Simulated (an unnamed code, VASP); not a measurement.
## One calculation of TiAl3, two programs

```
Ti Al
1.0
    -1.86890    1.86890    3.87255
     1.86890   -1.86890    3.87255
     1.86890    1.86890   -3.87255
Ti Al
1 3
Direct
  0.00000 0.00000 0.00000
  0.50000 0.50000 0.00000
  0.75000 0.25000 0.50000
  0.25000 0.75000 0.50000
```

Alike in both runs: task single point; functional LDA; k mesh 16 × 16 × 16; occupations gaussian, width 0.15 eV; no spin polarisation.

|  | VASP | unnamed code |
| --- | --- | --- |
| version | VASP 6.6.1 | unnamed code |
| potentials or method | VASP PAW LDA potentials, release 64 (Ti_sv, Al), cutoff 520 eV | scalar-relativistic, plane waves, PAW |
| valence electrons in the cell | 21 | 21 |

VASP gave:

- gap on the k mesh at the Fermi level (eV): none
- pressure (GPa): 17.1
- traceless stress, the component that is largest in VASP (GPa): 11.30

Q: Which values does the unnamed code return?

A: gap on the k mesh at the Fermi level (eV): none; pressure (GPa): 16.8; traceless stress, the component that is largest in VASP (GPa): 11.32.

LDA's correlation is that of Perdew and Zunger in VASP and of Perdew and Wang (1992) in the unnamed code. A gap of «none» marks a metal or a gap that the smearing closes.

Time and hardware:

|  | VASP | unnamed code |
| --- | --- | --- |
| wall time | not given | 23 s |
| run on | 1 core | 2 threads |
| processor | Intel Xeon 6975P-C (Granite Rapids) | Arm Neoverse N1 |
| launch command | `mpirun -np 1 vasp_std > vasp.out` | `dft run input.yaml --threads 2 --pin off --max-ram 4096MiB --backend cpu --events-out ev --progress --plain --runs-dir out` |

Each run was timed once on a shared host, so it is rough. A run may also have computed things that aren't shown. The unnamed code was a development build. These times show the scale of the cost.
